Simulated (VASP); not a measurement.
# BN (P6_3mc) in VASP: further runs, part 2 of 2

VASP 6.6.1.

**4. Relaxation of cell and atoms, PBE+D3(BJ), target pressure 20 GPa, at which the enthalpy is minimised**

This run uses another cell than the first one, of 5.85 Å³/atom.

INCAR reads:

```
ALGO = Normal
EDIFF = 1E-7
EDIFFG = -0.002
ENCUT = 600
GGA = PE
GGA_COMPAT = F
IBRION = 2
ISIF = 3
ISMEAR = 0
IVDW = 12
LASPH = T
LCHARG = F
LREAL = F
LWAVE = F
NELM = 120
NELMIN = 4
NSW = 80
PREC = Accurate
PSTRESS = 200.0
SIGMA = 0.01
```

KPOINTS reads:

```
k-points
0
Gamma
  8 8 5
```

POSCAR reads:

```
BN
1.0
    2.5360000000      0.0000000000      0.0000000000
   -1.2680000000      2.1962404240      0.0000000000
    0.0000000000      0.0000000000      4.1990000000
B N
2 2
Direct
    0.6666666667      0.3333333333      0.0000000000
    0.3333333333      0.6666666667      0.5000000000
    0.6666666667      0.3333333333      0.3750000000
    0.3333333333      0.6666666667      0.8750000000
```

Potentials or basis: VASP PAW PBE potentials, release 64 (B, N).

On the command line:

```sh
$ cat potpaw_PBE.64/B/POTCAR potpaw_PBE.64/N/POTCAR > POTCAR
$ mpirun -np 1 vasp_std > vasp.out
```

OUTCAR:

```text
EDIFF = 1E-7
   EDIFFG = -0.002
   ENCUT = 600
   GGA = PE
   IBRION = 2
   ISIF = 3
   ISMEAR = 0
   IVDW = 12
   LASPH = T
   LREAL = F
   NELM = 120
   NELMIN = 4
   NSW = 80
   PREC = Accurate
   PSTRESS = 200.0
 IVDW          = 12

 ion  position               nearest neighbor table
   1  0.667  0.333  0.000-   4 1.56   4 1.56   4 1.56   3 1.57
   2  0.333  0.667  0.500-   3 1.56   3 1.56   3 1.56   4 1.57
   3  0.667  0.333  0.375-   2 1.56   2 1.56   2 1.56   1 1.57
   4  0.333  0.667  0.875-   1 1.56   1 1.56   1 1.56   2 1.57

  LATTYP: Found a hexagonal cell.
 ALAT       =     2.5360000000
 C/A-ratio  =     1.6557570978

  Lattice vectors:

 A1 = (   2.5360000000,   0.0000000000,   0.0000000000)
 A2 = (  -1.2680000000,   2.1962404240,   0.0000000000)
 A3 = (   0.0000000000,   0.0000000000,   4.1990000000)

Analysis of symmetry for initial positions (statically):
=====================================================================
 Subroutine PRICEL returns:
 Original cell was already a primitive cell.

 Routine SETGRP: Setting up the symmetry group for a
 hexagonal supercell.

 Subroutine GETGRP returns: Found 12 space group operations
 (whereof  6 operations were pure point group operations)
 out of a pool of 24 trial point group operations.

The static configuration has the point symmetry C_3v.
 The point group associated with its full space group is C_6v.

[... 158 lines left out ...]
 number of electron      16.0000003 magnetization

 Free energy of the ion-electron system (eV)
  ---------------------------------------------------
  ext. energy  EPLUGINS =         0.00000000
  ---------------------------------------------------
  free energy    TOTEN  =       -34.82607200 eV

  energy without entropy =      -34.82607200  energy(sigma->0) =      -34.82607200

------------------------ aborting loop because EDIFF is reached ----------------------------------------

 Edisp (eV)   -0.84533

 E8    (eV) :    -0.2499
[... 299 lines left out ...]
--------------------------------------- Ionic step        8  -------------------------------------------

 number of electron      16.0000000 magnetization

 Free energy of the ion-electron system (eV)
  ---------------------------------------------------
  ext. energy  EPLUGINS =         0.00000000
  ---------------------------------------------------
  free energy    TOTEN  =       -34.72434287 eV

  energy without entropy =      -34.72434287  energy(sigma->0) =      -34.72434287

 E-fermi :   8.3063     XC(G=0): -13.0740

 val. band max:        8.2423112446   @ k =   0.0000   0.0000   0.0000
 cond. band min:      13.6529919446   @ k =   0.3750   0.2500   0.0000
 fundamental gap:      5.4106807000
 Fermi energy:         8.3062744133

 k-point     1 :       0.0000    0.0000    0.0000
  band No.  band energies     occupation
      1     -12.7968      2.00000
      2      -8.3947      2.00000
      3      -3.2050      2.00000
      4       5.9980      2.00000
      5       5.9980      2.00000
      6       7.9251      2.00000
      7       8.2423      2.00000
      8       8.2423      2.00000
      9      16.8210      0.00000
     10      16.8210      0.00000
     11      17.1463      0.00000
     12      18.4280      0.00000
[... 331 lines left out ...]
 k-point    24 :       0.3750    0.0000    0.4000
  band No.  band energies     occupation
      1      -8.9969      2.00000
      2      -8.1003      2.00000
      3      -1.2077      2.00000
      4      -0.3170      2.00000
      5       3.2540      2.00000
      6       4.1465      2.00000
      7       4.9049      2.00000
      8       5.0373      2.00000
      9      15.1166      0.00000
     10      15.7658      0.00000
     11      18.8881      0.00000
     12      19.8911      0.00000

 [... further k-points ...]

------------------------ aborting loop because EDIFF is reached ----------------------------------------

 Edisp (eV)   -0.88207

 E8    (eV) :    -0.2607
[... 31 lines left out ...]
  energy  without entropy=      -35.6064175365  energy(sigma->0) =      -35.60641754

  enthalpy is  TOTEN    =       -32.8079538991 eV   P V=        2.7984636373

 reached required accuracy - stopping structural energy minimisation
```

CONTCAR:

```text
BN
   1.00000000000000
     2.5011724792000392    0.0000000000000000   -0.0000000000000000
    -1.2505862396000196    2.1660789062365247    0.0000000000000000
     0.0000000000000000    0.0000000000000000    4.1379223848858615
  B               N
     2     2
Direct
     0.6666666667000030    0.3333333332999970    0.0004239851057080
     0.3333333332999970    0.6666666667000030    0.5004239851057080
     0.6666666667000030    0.3333333332999970    0.3745760148942920
     0.3333333332999970    0.6666666667000030    0.8745760148942920

  0.00000000E+00  0.00000000E+00  0.00000000E+00
  0.00000000E+00  0.00000000E+00  0.00000000E+00
  0.00000000E+00  0.00000000E+00  0.00000000E+00
  0.00000000E+00  0.00000000E+00  0.00000000E+00
```

It took 27 s on 1 thread of Intel Xeon 8481C, shared host; peak memory 0.16 GiB.

Results:

| Property | Result |
| --- | --- |
| Free energy | -35.6064 eV |
| Relaxed volume | 5.60 Å³/atom |
| Relaxed cell | a = 2.501 Å, b = 2.501 Å, c = 4.138 Å, α = 90.00°, β = 90.00°, γ = 120.00° |
| Space group after relaxing (to 0.1 Å) | P6_3mc (No. 186) |
| Energy change on relaxing (the run minimises the enthalpy) | +16.2 meV/atom |
| Ionic steps | 8 |
| Pressure after relaxing | 20.0 GPa |
| Band gap on the k mesh | 5.41 eV (least direct gap 8.53 eV) |
| Dispersion energy per atom | -0.221 eV |

Step by step:
```tsv
step	energy change (eV)	largest force (eV/Å)	pressure (GPa)	volume (Å³)
1	0.0000	0.0559	2.17	23.39
2	0.3037	0.0225	46.68	21.25
3	0.0637	0.0329	19.80	22.43
4	0.0661	0.0322	20.19	22.41
5	0.0660	0.0430	20.14	22.41
6	0.0660	0.0004	20.16	22.41
7	0.0641	0.0004	19.86	22.43
8	0.0650	0.0000	20.00	22.42
```

Final structure:
```
B N
1.0
     2.50117    0.00000    0.00000
    -1.25059    2.16608    0.00000
     0.00000    0.00000    4.13792
B N
2 2
Direct
  0.66667 0.33333 0.00042
  0.33333 0.66667 0.50042
  0.66667 0.33333 0.37458
  0.33333 0.66667 0.87458
```

Levels at points of the mesh, in eV from the valence-band top:
```csv
k point,band 5,band 6,band 7,band 8,band 9,band 10,band 11,band 12
"(0.00, 0.00, 0.00)",-2.24,-0.32,0.00,0.00,8.58,8.58,8.90,10.19
"(0.50, 0.00, 0.00)",-7.23,-5.26,-4.71,-2.23,6.90,8.11,10.86,11.97
```

Caveat: the cell is relaxed towards a set pressure, so the run minimises the enthalpy, not the energy. A k mesh can miss the band edges.

**5. Relaxation of cell and atoms, PBE+D3(BJ), target pressure 13 GPa, at which the enthalpy is minimised**

This run uses another cell than the first one, of 5.85 Å³/atom.

INCAR reads:

```
PREC = Accurate
ENCUT = 600
EDIFF = 1E-7
ISMEAR = 0
SIGMA = 0.01
LREAL = F
LASPH = T
NELM = 120
ALGO = Normal
ISIF = 3
LWAVE = F
LCHARG = F
GGA = PE
IVDW = 12
IBRION = 2
NSW = 80
EDIFFG = -0.002
PSTRESS = 130.0
GGA_COMPAT = F
NELMIN = 4
```

KPOINTS reads:

```
regular mesh
0
Gamma
  8 8 5
```

POSCAR is that of step 4.

Potentials or basis: VASP PAW PBE potentials, release 64 (B, N).

On the command line:

```sh
$ cat potpaw_PBE.64/B/POTCAR potpaw_PBE.64/N/POTCAR > POTCAR
$ mpirun -np 1 vasp_std > vasp.out
```

OUTCAR:

```text
PREC = Accurate
   ENCUT = 600
   EDIFF = 1E-7
   ISMEAR = 0
   LREAL = F
   LASPH = T
   NELM = 120
   ISIF = 3
   GGA = PE
   IVDW = 12
   IBRION = 2
   NSW = 80
   EDIFFG = -0.002
   PSTRESS = 130.0
   NELMIN = 4
 IVDW          = 12

 ion  position               nearest neighbor table
   1  0.667  0.333  0.000-   4 1.56   4 1.56   4 1.56   3 1.57
   2  0.333  0.667  0.500-   3 1.56   3 1.56   3 1.56   4 1.57
   3  0.667  0.333  0.375-   2 1.56   2 1.56   2 1.56   1 1.57
   4  0.333  0.667  0.875-   1 1.56   1 1.56   1 1.56   2 1.57

  LATTYP: Found a hexagonal cell.
 ALAT       =     2.5360000000
 C/A-ratio  =     1.6557570978

  Lattice vectors:

 A1 = (   2.5360000000,   0.0000000000,   0.0000000000)
 A2 = (  -1.2680000000,   2.1962404240,   0.0000000000)
 A3 = (   0.0000000000,   0.0000000000,   4.1990000000)

Analysis of symmetry for initial positions (statically):
=====================================================================
 Subroutine PRICEL returns:
 Original cell was already a primitive cell.

 Routine SETGRP: Setting up the symmetry group for a
 hexagonal supercell.

 Subroutine GETGRP returns: Found 12 space group operations
 (whereof  6 operations were pure point group operations)
 out of a pool of 24 trial point group operations.

The static configuration has the point symmetry C_3v.
 The point group associated with its full space group is C_6v.
[... 158 lines left out ...]

 number of electron      16.0000003 magnetization

 Free energy of the ion-electron system (eV)
  ---------------------------------------------------
  ext. energy  EPLUGINS =         0.00000000
  ---------------------------------------------------
  free energy    TOTEN  =       -34.82607200 eV

  energy without entropy =      -34.82607200  energy(sigma->0) =      -34.82607200

------------------------ aborting loop because EDIFF is reached ----------------------------------------

 Edisp (eV)   -0.84533

 E8    (eV) :    -0.2499
[... 211 lines left out ...]
--------------------------------------- Ionic step        6  -------------------------------------------

 number of electron      16.0000001 magnetization

 Free energy of the ion-electron system (eV)
  ---------------------------------------------------
  ext. energy  EPLUGINS =         0.00000000
  ---------------------------------------------------
  free energy    TOTEN  =       -34.77493741 eV

  energy without entropy =      -34.77493741  energy(sigma->0) =      -34.77493741

 E-fermi :   8.0835     XC(G=0): -12.9950

 val. band max:        8.0342195008   @ k =   0.0000   0.0000   0.0000
 cond. band min:      13.4750036872   @ k =   0.3750   0.2500   0.0000
 fundamental gap:      5.4407841865
 Fermi energy:         8.0835289098

 k-point     1 :       0.0000    0.0000    0.0000
  band No.  band energies     occupation
      1     -12.8123      2.00000
      2      -8.4847      2.00000
      3      -3.2525      2.00000
      4       5.8255      2.00000
      5       5.8255      2.00000
      6       7.7312      2.00000
      7       8.0342      2.00000
      8       8.0342      2.00000
      9      16.5505      0.00000
     10      16.5505      0.00000
     11      16.8546      0.00000
     12      18.0199      0.00000
[... 331 lines left out ...]
 k-point    24 :       0.3750    0.0000    0.4000
  band No.  band energies     occupation
      1      -9.0685      2.00000
      2      -8.1884      2.00000
      3      -1.2987      2.00000
      4      -0.4239      2.00000
      5       3.1208      2.00000
      6       4.0049      2.00000
      7       4.7542      2.00000
      8       4.8816      2.00000
      9      14.8473      0.00000
     10      15.4983      0.00000
     11      18.5695      0.00000
     12      19.5569      0.00000

 [... further k-points ...]

------------------------ aborting loop because EDIFF is reached ----------------------------------------

 Edisp (eV)   -0.86816

 E8    (eV) :    -0.2566
[... 31 lines left out ...]
  energy  without entropy=      -35.6431017149  energy(sigma->0) =      -35.64310171

  enthalpy is  TOTEN    =       -33.7951285800 eV   P V=        1.8479731349

 reached required accuracy - stopping structural energy minimisation
```

OSZICAR:

```text
N       E                     dE             d eps       ncg     rms          rms(c)
DAV:   1     0.594233727395E+02    0.59423E+02   -0.94960E+03   720   0.146E+03
DAV:   2    -0.338494389321E+02   -0.93273E+02   -0.87792E+02   996   0.317E+02
DAV:   3    -0.367859795287E+02   -0.29365E+01   -0.29238E+01   952   0.551E+01
DAV:   4    -0.368047907170E+02   -0.18811E-01   -0.18791E-01   892   0.443E+00
[... 45 lines left out ...]
       N       E                     dE             d eps       ncg     rms          rms(c)
DAV:   1    -0.347749415531E+02    0.11828E-02   -0.15156E-03   816   0.382E-01    0.171E-02
DAV:   2    -0.347749382431E+02    0.33100E-05   -0.28597E-05   920   0.566E-02    0.846E-03
DAV:   3    -0.347749374724E+02    0.77077E-06   -0.33454E-06   876   0.170E-02    0.250E-03
DAV:   4    -0.347749374101E+02    0.62254E-07   -0.31701E-07   864   0.569E-03
   6 F= -.33795129E+02 E0= -.33795129E+02  d E =-.147570E-04
```

It took 21 s on 1 thread of Intel Xeon 8481C, shared host; peak memory 0.16 GiB.

What came out:

```yaml
Free_energy: -35.6431 eV
Relaxed_volume: 5.69 Å³/atom
Relaxed_cell: a = 2.515 Å, b = 2.515 Å, c = 4.159 Å, α = 90.00°, β = 90.00°, γ = 120.00°
Space_group_after_relaxing_to_0.1_Å: P6_3mc (No. 186)
Energy_change_on_relaxing_the_run_minimises_the_enthalpy: +7.1 meV/atom
Ionic_steps: 6
Pressure_after_relaxing: 13.0 GPa
Band_gap_on_the_k_mesh: 5.44 eV (least direct gap 8.46 eV)
Dispersion_energy_per_atom: -0.217 eV
```

The path:
```tsv
step	energy change (eV)	largest force (eV/Å)	pressure (GPa)	volume (Å³)
1	0.0000	0.0559	2.17	23.39
2	0.1157	0.0458	27.22	22.07
3	0.0280	0.0168	12.95	22.78
4	0.0290	0.0159	13.18	22.77
5	0.0275	0.0198	12.81	22.79
6	0.0283	0.0006	13.01	22.78
```

Final structure:
```yaml
crystal:
  lattice:
    - [2.51452, 0.00000, 0.00000]
    - [-1.25726, 2.17764, 0.00000]
    - [0.00000, 0.00000, 4.15932]
  atoms:
    - { symbol: B, position: [0.66667, 0.33333, 0.00037] }
    - { symbol: B, position: [0.33333, 0.66667, 0.50037] }
    - { symbol: N, position: [0.66667, 0.33333, 0.37463] }
    - { symbol: N, position: [0.33333, 0.66667, 0.87463] }
```

Caveat: the cell is relaxed towards a set pressure, so the run minimises the enthalpy, not the energy. A k mesh can miss the band edges.

**6. Overview**

| task | cell | gap on the mesh (eV) | pressure (GPa) |
| --- | --- | --- | --- |
| single point | a = 2.501, b = 2.501, c = 4.138 Å, angles 90.0, 90.0, 120.0°, 4 atoms, atomic positions A | 5.41 | 20.2 |
| single point | a = 2.514, b = 2.514, c = 4.159 Å, angles 90.0, 90.0, 120.0°, 4 atoms, atomic positions A | 5.44 | 13.1 |
| relaxation of cell and atoms | relaxed to 20 GPa from a = 2.536, b = 2.536, c = 4.199 Å, angles 90.0, 90.0, 120.0°, 4 atoms, atomic positions B | 5.41 | 20.0 |
| relaxation of cell and atoms | relaxed to 13 GPa from a = 2.536, b = 2.536, c = 4.199 Å, angles 90.0, 90.0, 120.0°, 4 atoms, atomic positions B | 5.44 | 13.0 |

Alike in all rows: level PBE+D3(BJ); potentials or basis VASP PAW PBE potentials, release 64 (B, N); no spin polarisation; k mesh 8 × 8 × 5; cutoff (eV) 600; smearing gaussian 0.01 eV.

Caveats: the cell stands under pressure (at least some runs); the cell is relaxed towards a set pressure, so the run minimises the enthalpy, not the energy (at least some runs).

Absolute energies hang on the potentials; compare differences alone.
